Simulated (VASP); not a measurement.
# AcAs (F-43m) in VASP: notebook, part 2 of 2

VASP 6.6.1. The steps go on from the part before.

## 6. Single point, PBEsol

INCAR

```
ALGO = Normal ; EDIFF = 1E-6
ENCUT = 500 ; GGA = PS
GGA_COMPAT = F ; ISIF = 2
ISMEAR = 0 ; LASPH = T
LCHARG = F ; LMAXMIX = 6
LREAL = F ; LWAVE = F
NBANDS = 15 ; NELM = 200
PREC = Accurate ; SIGMA = 0.05
```

KPOINTS

```
k-points
0
Gamma
  6 6 6
```

POSCAR

```
AcAs
1.0
    0.0000000000      3.4789772010      3.4789772010
    3.4789772010      0.0000000000      3.4789772010
    3.4789772010      3.4789772010      0.0000000000
Ac As
1 1
Direct
    0.0000000000      0.0000000000      0.0000000000
    0.2500000000      0.2500000000      0.2500000000
```

Potentials or basis: VASP PAW PBE potentials, release 64 (Ac, As).

Run with:

```
cat potpaw_PBE.64/Ac/POTCAR potpaw_PBE.64/As/POTCAR > POTCAR
mpirun -np 1 vasp_std > vasp.out
```

OUTCAR:

```text
EDIFF = 1E-6
   ENCUT = 500
   GGA = PS
   ISIF = 2
   ISMEAR = 0
   LASPH = T
   LREAL = F
   NELM = 200
   PREC = Accurate

 ion  position               nearest neighbor table
   1  0.000  0.000  0.000-   2 3.01   2 3.01   2 3.01   2 3.01
   2  0.250  0.250  0.250-   1 3.01   1 3.01   1 3.01   1 3.01

  LATTYP: Found a face centered cubic cell.
 ALAT       =     6.9579544020

  Lattice vectors:

 A1 = (   0.0000000000,   3.4789772010,   3.4789772010)
 A2 = (   3.4789772010,   0.0000000000,   3.4789772010)
 A3 = (   3.4789772010,   3.4789772010,   0.0000000000)

Analysis of symmetry for initial positions (statically):
=====================================================================
 Subroutine PRICEL returns:
 Original cell was already a primitive cell.

 Routine SETGRP: Setting up the symmetry group for a
 face centered cubic supercell.

 Subroutine GETGRP returns: Found 24 space group operations
 (whereof 24 operations were pure point group operations)
 out of a pool of 48 trial point group operations.

The static configuration has the point symmetry T_d .

Analysis of symmetry for dynamics (positions and initial velocities):
[... 166 lines left out ...]
      8       1.4806      2.00000
      9       3.7212      0.00000
     10       5.9069      0.00000
     11       5.9069      0.00000
     12       7.4169      0.00000
     13       7.4169      0.00000
     14       7.4169      0.00000
[... 257 lines left out ...]
      2     -11.9497      2.00000
      3     -11.7077      2.00000
      4     -11.6728      2.00000
      5      -5.5935      2.00000
      6       0.9730      2.00000
      7       2.0289      2.00000
      8       2.7175      2.00000
      9       4.0985      0.00000
     10       5.6303      0.00000
     11       6.7913      0.00000
     12       7.0077      0.00000
     13       8.2371      0.00000
     14       8.2856      0.00000
     15       8.5541      0.00000

------------------------ aborting loop because EDIFF is reached ----------------------------------------

  FORCE on cell =-STRESS in cart. coord.  units (eV):
  Direction    XX          YY          ZZ          XY          YZ          ZX
  --------------------------------------------------------------------------------------
  -------------------------------------------------------------------------------------
  Total        0.0627099      0.0627099      0.0627099      0.0000000     -0.0000000      0.0000000
  in kB        1.1930591      1.1930591      1.1930591      0.0000000     -0.0000000      0.0000000
  external PRESSURE =       1.1930591 kB  Pullay stress =       0.0000000 kB

 VOLUME and BASIS-vectors are now :
 -----------------------------------------------------------------------------
  energy-cutoff  :      500.00
  volume of cell :       84.21
      direct lattice vectors                 reciprocal lattice vectors
     0.000000000  3.478977201  3.478977201    -0.143720401  0.143720401  0.143720401
     3.478977201  0.000000000  3.478977201     0.143720401 -0.143720401  0.143720401
     3.478977201  3.478977201  0.000000000     0.143720401  0.143720401 -0.143720401

 POSITION                                       TOTAL-FORCE (eV/Angst)
 -----------------------------------------------------------------------------------
      0.00000      0.00000      0.00000        -0.000000      0.000000     -0.000000
      1.73949      1.73949      1.73949         0.000000      0.000000      0.000000
 -----------------------------------------------------------------------------------
    total drift:                               -0.000000     -0.000000     -0.000000

  FREE ENERGIE OF THE ION-ELECTRON SYSTEM (eV)
  ---------------------------------------------------
  free  energy   TOTEN  =       -11.4653397955 eV

  energy  without entropy=      -11.4653397955  energy(sigma->0) =      -11.46533980
```

OSZICAR:

```text
N       E                     dE             d eps       ncg     rms          rms(c)
DAV:   1     0.119108615463E+03    0.11911E+03   -0.56699E+03   480   0.875E+02
DAV:   2     0.202429361305E+01   -0.11708E+03   -0.11099E+03   520   0.209E+02
DAV:   3    -0.115674483185E+02   -0.13592E+02   -0.13274E+02   760   0.750E+01
DAV:   4    -0.123878053411E+02   -0.82036E+00   -0.81801E+00   861   0.189E+01
DAV:   5    -0.124098104173E+02   -0.22005E-01   -0.21996E-01   739   0.239E+00    0.134E+01
DAV:   6    -0.115370095625E+02    0.87280E+00   -0.15829E+00   662   0.499E+00    0.834E+00
DAV:   7    -0.114772017313E+02    0.59808E-01   -0.82046E-01   804   0.421E+00    0.265E+00
DAV:   8    -0.114680937546E+02    0.91080E-02   -0.17964E-01   676   0.185E+00    0.371E-01
DAV:   9    -0.114646902252E+02    0.34035E-02   -0.21347E-02   690   0.822E-01    0.169E-01
DAV:  10    -0.114653095889E+02   -0.61936E-03   -0.28318E-03   756   0.252E-01    0.147E-01
DAV:  11    -0.114653307830E+02   -0.21194E-04   -0.35275E-04   722   0.105E-01    0.173E-02
DAV:  12    -0.114653388542E+02   -0.80712E-05   -0.58014E-05   786   0.445E-02    0.248E-02
DAV:  13    -0.114653403147E+02   -0.14605E-05   -0.54135E-06   729   0.144E-02    0.410E-03
DAV:  14    -0.114653397955E+02    0.51920E-06   -0.86676E-07   562   0.658E-03
   1 F= -.11465340E+02 E0= -.11465340E+02  d E =-.475042E-15
```

Wall time 11 s (1 thread of Intel Xeon 6975P-C (Granite Rapids), shared host); peak memory 0.21 GiB.

Results:

```
Free energy            : -11.4653 eV
Pressure               : 0.1 GPa
Band gap on the k mesh : 1.00 eV (least direct gap 1.38 eV)
```

Caveat: the PAW data sets were made with another functional, which shifts forces and pressure a little; spin-orbit coupling is left out, which moves the levels of the heavy elements.

## 7. Summary

```tsv
cell	smearing	gap on the mesh (eV)	pressure (GPa)
a = 4.920 Å, angles 60.0°, 2 atoms	gaussian 0.05 eV	1.00	0.1
a = 4.887 Å, angles 60.0°, 2 atoms	gaussian 0.05 eV	1.01	1.0
a = 4.920 Å, angles 60.0°, 2 atoms	tetrahedron	1.00	0.1
a = 4.920 Å, angles 60.0°, 2 atoms	gaussian 0.01 eV	1.00	0.1
```

Alike in all rows: task single point; level PBEsol; potentials or basis VASP PAW PBE potentials, release 64 (Ac, As); no spin polarisation; k mesh 6 × 6 × 6; cutoff (eV) 500.

Caveats: the PAW data sets were made with another functional, which shifts forces and pressure a little; spin-orbit coupling is left out, which moves the levels of the heavy elements.

Total energies depend on the potentials used, so only differences within one code and one set of settings carry meaning.
